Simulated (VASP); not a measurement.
# Sc3WS2 (an interface model) in VASP: single point with PBEsol+D4

Aim: the single point of Sc3WS2 (an interface model) with PBEsol+D4.

Everything below comes from runs of VASP 6.6.1. Logs are shortened: lines on timing, memory, paths and dates and some standing lists are left out, and cuts for length are marked.

**1. The cell of the first run**

The cell holds layers of an interface, 6 atoms: a = 3.131 Å, b = 3.131 Å, c = 25.103 Å, α = 90.00°, β = 90.00°, γ = 120.00°.

**2. Single point, PBEsol+D4**

Contents of INCAR:

```
SYSTEM = Sc3WS2
PREC = Accurate
ENCUT = 400
EDIFF = 1E-6
ISMEAR = 1
SIGMA = 0.1
LREAL = .False.
LASPH = .True.
NELM = 120
ALGO = Normal
ISIF = 2
LWAVE = .False.
LCHARG = .True.
LDIPOL = .True.
IDIPOL = 3
DIPOL = 0.5 0.5 0.516
GGA = PS
IVDW = 13
LELF = .True.
LVHAR = .True.
LVACPOTAV = .True.
NBANDS = 38
GGA_COMPAT = .False.
NELMDL = -8
```

Contents of KPOINTS:

```
Automatic mesh
0
Gamma
  12 12 1
  0 0 0
```

Contents of POSCAR:

```
Sc3WS2
1.0
    3.1305377717      0.0000000000      0.0000000000
   -1.5652688859      2.7111252378      0.0000000000
    0.0000000000      0.0000000000     25.1025530820
Sc S W
3 2 1
Direct
    0.3333333333      0.6666666667      0.2788560979
    0.6666666667      0.3333333333      0.3800831987
    0.3333333333      0.6666666667      0.4830702100
    0.3333333333      0.6666666667      0.5873562556
    0.3333333333      0.6666666667      0.7137229183
    1.0000000000      0.0000000000      0.6512451411
```

Potentials or basis: VASP PAW PBE potentials, release 64 (Sc_sv, S, W_sv).

Command:

```bash
$ cat potpaw_PBE.64/Sc_sv/POTCAR potpaw_PBE.64/S/POTCAR potpaw_PBE.64/W_sv/POTCAR > POTCAR
$ mpirun -np 1 vasp_std > vasp.out
```

OUTCAR:

```text
SYSTEM = Sc3WS2
   PREC = Accurate
   ENCUT = 400
   EDIFF = 1E-6
   ISMEAR = 1
   LREAL = .False.
   LASPH = .True.
   NELM = 120
   ISIF = 2
   GGA = PS
   IVDW = 13
   NELMDL = -8

 ion  position               nearest neighbor table
   1  0.333  0.667  0.279-   2 3.12   2 3.12   2 3.12
   2  0.667  0.333  0.380-   1 3.12   1 3.12   1 3.12   3 3.15   3 3.15   3 3.15
   3  0.333  0.667  0.483-   4 2.62   2 3.15   2 3.15   2 3.15
   4  0.333  0.667  0.587-   6 2.42   6 2.42   6 2.42   3 2.62
   5  0.333  0.667  0.714-   6 2.39   6 2.39   6 2.39
   6  0.000  0.000  0.651-   5 2.39   5 2.39   5 2.39   4 2.42   4 2.42   4 2.42

  LATTYP: Found a hexagonal cell.
 ALAT       =     3.1305377717
 C/A-ratio  =     8.0186073169

  Lattice vectors:

 A1 = (   3.1305377717,   0.0000000000,   0.0000000000)
 A2 = (  -1.5652688859,   2.7111252378,   0.0000000000)
 A3 = (   0.0000000000,   0.0000000000,  25.1025530820)

Analysis of symmetry for initial positions (statically):
=====================================================================
 Subroutine PRICEL returns:
 Original cell was already a primitive cell.

 Routine SETGRP: Setting up the symmetry group for a
 hexagonal supercell.

 Subroutine GETGRP returns: Found  6 space group operations
 (whereof  6 operations were pure point group operations)
 out of a pool of 24 trial point group operations.

The static configuration has the point symmetry C_3v.

Analysis of symmetry for dynamics (positions and initial velocities):
=====================================================================
 Subroutine PRICEL returns:
 Original cell was already a primitive cell.

 Routine SETGRP: Setting up the symmetry group for a
 hexagonal supercell.

 Subroutine GETGRP returns: Found  6 space group operations
 (whereof  6 operations were pure point group operations)
 out of a pool of 24 trial point group operations.

The dynamic configuration has the point symmetry C_3v.

 Subroutine INISYM returns: Found  6 space group operations
 (whereof  6 operations are pure point group operations),
 and found     1 'primitive' translations

----------------------------------------------------------------------------------------

                                     Primitive cell

  volume of cell :     213.0524

  direct lattice vectors                    reciprocal lattice vectors
     3.130537772  0.000000000  0.000000000     0.319433935  0.184425269  0.000000000
    -1.565268886  2.711125238  0.000000000     0.000000000  0.368850537  0.000000000
     0.000000000  0.000000000 25.102553082     0.000000000  0.000000000  0.039836585

  length of vectors
     3.130537772  3.130537772 25.102553082     0.368850537  0.368850537  0.039836585

  position of ions in fractional coordinates (direct lattice)
     0.333333333  0.666666667  0.278856098
     0.666666667  0.333333333  0.380083199
     0.333333333  0.666666667  0.483070210
     0.333333333  0.666666667  0.587356256
     0.333333333  0.666666667  0.713722918
     0.000000000  0.000000000  0.651245141

  ion indices of the primitive-cell ions
   primitive index   ion index
                 1           1
                 2           2
                 3           3
                 4           4
                 5           5
                 6           6

----------------------------------------------------------------------------------------

 KPOINTS: Automatic mesh

Automatic generation of k-mesh.
 Grid dimensions read from file:
 generate k-points for:   12   12    1

 Generating k-lattice:

  Cartesian coordinates                     Fractional coordinates (reciprocal lattice)
     0.026619495  0.015368772  0.000000000     0.083333333  0.000000000  0.000000000
     0.000000000  0.030737545  0.000000000     0.000000000  0.083333333  0.000000000
     0.000000000  0.000000000  0.039836585     0.000000000  0.000000000  1.000000000

  Length of vectors
     0.030737545  0.030737545  0.039836585

  Shift w.r.t. Gamma in fractional coordinates (k-lattice)
     0.000000000  0.000000000  0.000000000

 Subroutine IBZKPT returns following result:
 ===========================================

 Found     19 irreducible k-points:

 Following reciprocal coordinates:
            Coordinates               Weight
  0.000000  0.000000  0.000000      1.000000
  0.083333  0.000000  0.000000      6.000000
  0.166667  0.000000  0.000000      6.000000
  0.250000  0.000000  0.000000      6.000000
  0.333333  0.000000  0.000000      6.000000
  0.416667  0.000000  0.000000      6.000000
[... 11 lines left out ...]
  0.333333  0.250000  0.000000     12.000000
  0.333333  0.333333  0.000000      2.000000
   k-points           NKPTS =     19   k-points in BZ     NKDIM =     19   number of bands    NBANDS=     38
   number of dos      NEDOS =    301   number of ions     NIONS =      6
   total plane-waves  NPLWV =  67200
   dimension x,y,z NGX =    20 NGY =   20 NGZ =  168
   dimension x,y,z NGXF=    40 NGYF=   40 NGZF=  336
   ions per type =               3   2   1
   NGX,Y,Z   is equivalent  to a cutoff of  10.62, 10.62, 11.13 a.u.
   NGXF,Y,Z  is equivalent  to a cutoff of  21.24, 21.24, 22.25 a.u.
 SYSTEM =  Sc3WS2
   PREC   = accura    normal or accurate (medium, high low for compatibility)
   ISTART =      0    job   : 0-new  1-cont  2-samecut
   ICHARG =      2    charge: 1-file 2-atom 10-const
   ISPIN  =      1    spin polarized calculation?
   LNONCOLLINEAR =      F non collinear calculations
   LSORBIT =      F    spin-orbit coupling
   LASPH  =      T    aspherical Exc in radial PAW
   ENCUT  =  400.0 eV  29.40 Ry    5.42 a.u.   5.11  5.11 40.94*2*pi/ulx,y,z
   NELM   =    120;   NELMIN=  2; NELMDL= -8     # of ELM steps
   EDIFF  = 0.1E-05   stopping-criterion for ELM
   LREAL  =      F    real-space projection
   EDIFFG = 0.1E-04   stopping-criterion for IOM
   NSW    =      0    number of steps for IOM
   IBRION =     -1    ionic relax: 0-MD 1-quasi-New 2-CG
   NFREE  =      0    steps in history (QN), initial steepest desc. (CG)
   ISIF   =      2    stress and relaxation
   ISYM   =      2    0-nonsym 1-usesym 2-fastsym
   POTIM  = 0.5000    time-step for ionic-motion
   TEBEG  =    0.0;   TEEND  =   0.0 temperature during run
   PSTRESS=    0.0 pullay stress
   NELECT =      59.0000    total number of electrons
   NUPDOWN=      -1.0000    fix difference up-down
   EMIN   =  10.00;   EMAX   =-10.00  energy-range for DOS
   EFERMI =   0.00;   METHOD = LEGACY
   ISMEAR =     1;   SIGMA  =   0.10  broadening in eV -4-tet -1-fermi 0-gaus
   EFERMI_NEDOS =   21; number of points for ismear=-14 and -15
   IALGO  =     38    algorithm
   IMIX   =      4    mixing-type and parameters
     AMIX     =   0.40;   BMIX     =  1.00
     AMIX_MAG =   1.60;   BMIX_MAG =  1.00
  volume/ion in A,a.u.               =      35.51       239.62
  Fermi-wavevector in a.u.,A,eV,Ry     =   1.067079  2.016487 15.492386  1.138658
  Thomas-Fermi vector in A             =   2.202684
   LORBIT       =      0    0 simple, 1 ext, 2 COOP (PROOUT), +10 PAW based schemes
   GGA     = PS    functional components
   LHFCALC =     F    Hartree Fock is set to
   AEXX    =    0.0000 exact exchange contribution
   IVDW    =    13    specifies the selected vdW correction
   LEPSILON=     F    determine dielectric tensor
   LRPA    =     F    only Hartree local field effects (RPA)
 non-spin polarized calculation
 Methfessel and Paxton  Order N= 1 SIGMA  =   0.10
  energy-cutoff  :      400.00
  volume of cell :      213.05
 maximum number of plane-waves:      3900
   NGX = 11   NGY = 11   NGZ = 81

 dipolmoment           0.000000      0.000000     -0.013987 electrons x Angstroem

 number of electron      59.0000003 magnetization

 dipolmoment           0.000000      0.000000      0.034406 electrons x Angstroem

 Free energy of the ion-electron system (eV)
  ---------------------------------------------------
  ext. energy  EPLUGINS =         0.00000000
  ---------------------------------------------------
  free energy    TOTEN  =       -43.99519242 eV

  energy without entropy =      -43.99616038  energy(sigma->0) =      -43.99551507

 E-fermi :   1.6966     XC(G=0):  -6.5146

 val. band max:        1.6914281778   @ k =   0.1667   0.1667   0.0000
 cond. band min:       1.7271970577   @ k =   0.0000   0.0000   0.0000
 fundamental gap:      0.0357688799
 Fermi energy:         1.6965896066

 k-point     1 :       0.0000    0.0000    0.0000
  band No.  band energies     occupation
      1     -73.5195      2.00000
      2     -47.5530      2.00000
      3     -47.4017      2.00000
      4     -47.0271      2.00000
      5     -37.8078      2.00000
      6     -37.6058      2.00000
[... 30 lines left out ...]
     37       3.3863     -0.00000
     38       3.4681     -0.00000

 k-point     2 :       0.0833    0.0000    0.0000
  band No.  band energies     occupation
      1     -73.5181      2.00000
      2     -47.5484      2.00000
      3     -47.3970      2.00000
      4     -47.0227      2.00000
      5     -37.8028      2.00000
      6     -37.6333      2.00000
[... 30 lines left out ...]
     37       3.4127     -0.00000
     38       3.5028     -0.00000

 k-point     3 :       0.1667    0.0000    0.0000
  band No.  band energies     occupation
      1     -73.5141      2.00000
      2     -47.5358      2.00000
      3     -47.3844      2.00000
      4     -47.0107      2.00000
      5     -37.7891      2.00000
      6     -37.7078      2.00000
[... 30 lines left out ...]
     37       3.5173     -0.00000
[... 576 lines left out ...]
 k-point    18 :       0.3333    0.2500    0.0000
  band No.  band energies     occupation
      1     -73.4961      2.00000
      2     -47.4774      2.00000
      3     -47.3256      2.00000
      4     -46.9551      2.00000
      5     -37.9352      2.00000
      6     -37.8161      2.00000
[... 30 lines left out ...]
     37       3.8564      0.00000
     38       3.9748      0.00000

 k-point    19 :       0.3333    0.3333    0.0000
  band No.  band energies     occupation
      1     -73.4954      2.00000
      2     -47.4751      2.00000
      3     -47.3232      2.00000
      4     -46.9529      2.00000
      5     -37.9029      2.00000
      6     -37.8650      2.00000
[... 30 lines left out ...]
     37       3.9836      0.00000
     38       4.0560      0.00000

------------------------ aborting loop because EDIFF is reached ----------------------------------------

  DFT-D4 for vdW energy calculation

  Edisp (eV):   -1.10322

  FORCE on cell =-STRESS in cart. coord.  units (eV):
  Direction    XX          YY          ZZ          XY          YZ          ZX
  --------------------------------------------------------------------------------------
  -------------------------------------------------------------------------------------
  Total       1.11213     1.11213     0.13700    -0.00000    -0.00000     0.00000
  in kB       8.36334     8.36334     1.03029    -0.00000    -0.00000     0.00000
  external pressure =        5.92 kB  Pullay stress =        0.00 kB

 VOLUME and BASIS-vectors are now :
 -----------------------------------------------------------------------------
  energy-cutoff  :      400.00
  volume of cell :      213.05
      direct lattice vectors                 reciprocal lattice vectors
     3.130537772  0.000000000  0.000000000     0.319433935  0.184425269  0.000000000
    -1.565268886  2.711125238  0.000000000     0.000000000  0.368850537  0.000000000
     0.000000000  0.000000000 25.102553082     0.000000000  0.000000000  0.039836585

 POSITION                                       TOTAL-FORCE (eV/Angst)
 -----------------------------------------------------------------------------------
     -0.00000      1.80742      7.00000         0.000000      0.000000     -0.001200
      1.56527      0.90371      9.54106         0.000000      0.000000      0.001358
     -0.00000      1.80742     12.12630         0.000000      0.000000     -0.035317
     -0.00000      1.80742     14.74414        -0.000000      0.000000     -0.011942
     -0.00000      1.80742     17.91627         0.000000     -0.000000      0.028547
      0.00000      0.00000     16.34792        -0.000000      0.000000      0.018555
 -----------------------------------------------------------------------------------
    total drift:                               -0.000000     -0.000000      0.001072

  FREE ENERGIE OF THE ION-ELECTRON SYSTEM (eV)
  ---------------------------------------------------
  free  energy   TOTEN  =       -45.0984161018 eV

  energy  without entropy=      -45.0993840622  energy(sigma->0) =      -45.09873876

 vacuum level on the upper side and lower side of the slab         6.078         5.343
```

Run time: 12 min. Hardware: 1 thread of Intel Xeon (Emerald Rapids), shared host; peak memory 0.3 GiB.

Results:

```
Free energy                : -45.0984 eV
Largest force              : 0.035 eV/Å
Band gap on the k mesh     : zero (an odd number of electrons rules out a gap without spin polarisation)
Dispersion energy per atom : -0.184 eV
```

Forces in eV/Å, atoms in the order of the input:
```
Sc   0.000  0.000 -0.001
Sc   0.000  0.000  0.001
Sc   0.000  0.000 -0.035
S    0.000  0.000 -0.012
S    0.000  0.000  0.029
W    0.000  0.000  0.019
```

Caveat: the PAW data sets were made with another functional, which shifts forces and pressure a little; spin-orbit coupling is left out, which moves the levels of the heavy elements.

The gap in the log of VASP goes by the Fermi energy; the results here count the filled bands.